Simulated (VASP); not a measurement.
Wanted: the native input for a VASP 6.6.1 run.

| Item | Value |
| --- | --- |
| Task | relaxation of cell and atoms |
| Functional | LDA |
| Potentials or basis | VASP PAW LDA potentials, release 64 (Nb_sv, C) |
| Cutoff | 600 eV |
| k mesh | 11 × 11 × 11 |
| Occupations | methfessel-paxton, width 0.1 eV |
| Spin | no spin polarisation |
| Dipole correction | no |
| Further INCAR settings | ALGO = Normal; EDIFF = 1e-07; IBRION = 2; EDIFFG = -0.01; NSW = 50; ISIF = 3 |

The structure of NbC lies in POSCAR:

```
NbC
1.0
    0.0000000000      2.2345500000      2.2345500000
    2.2345500000      0.0000000000      2.2345500000
    2.2345500000      2.2345500000      0.0000000000
Nb C
1 1
Direct
    0.0000000000      0.0000000000      0.0000000000
    0.5000000000      0.5000000000      0.5000000000
```

The input as run:

INCAR

```
SYSTEM = NbC
  ALGO = Normal
  EDIFF = 1E-7
  EDIFFG = -0.01
  ENCUT = 600
  GGA = CA
  GGA_COMPAT = .FALSE.
  IBRION = 2
  ISIF = 3
  ISMEAR = 1
  LASPH = .TRUE.
  LCHARG = .FALSE.
  LREAL = .FALSE.
  LWAVE = .FALSE.
  NELM = 120
  NELMIN = 4
  NSW = 50
  PREC = Accurate
  SIGMA = 0.1
```

KPOINTS

```
k-points
0
G
  11 11 11
  0 0 0
```

Potentials or basis: VASP PAW LDA potentials, release 64 (Nb_sv, C).

The run is started by

```console
$ cat potpaw_LDA.64/Nb_sv/POTCAR potpaw_LDA.64/C/POTCAR > POTCAR
$ mpirun -np 1 vasp_std > vasp.out
```

Results of the run:

```yaml
Relaxed_volume: 10.84 Å³/atom
Relaxed_cell: a = 3.130 Å, b = 3.130 Å, c = 3.130 Å, α = 60.00°, β = 60.00°, γ = 60.00°
Space_group_after_relaxing_to_0.1_Å: Fm-3m (No. 225)
Energy_gained_by_relaxing: 9.1 meV/atom
Ionic_steps: 4
Pressure_after_relaxing: 0.0 GPa
Band_gap_on_the_k_mesh: zero (an odd number of electrons rules out a gap without spin polarisation)
```

Caveat: an odd number of electrons without spin polarisation forces a metal; a magnetic or distorted state may lie lower.

It took 2.3 min on 1 thread of Intel Xeon 8259CL (shared host), peak memory 0.16 GiB.
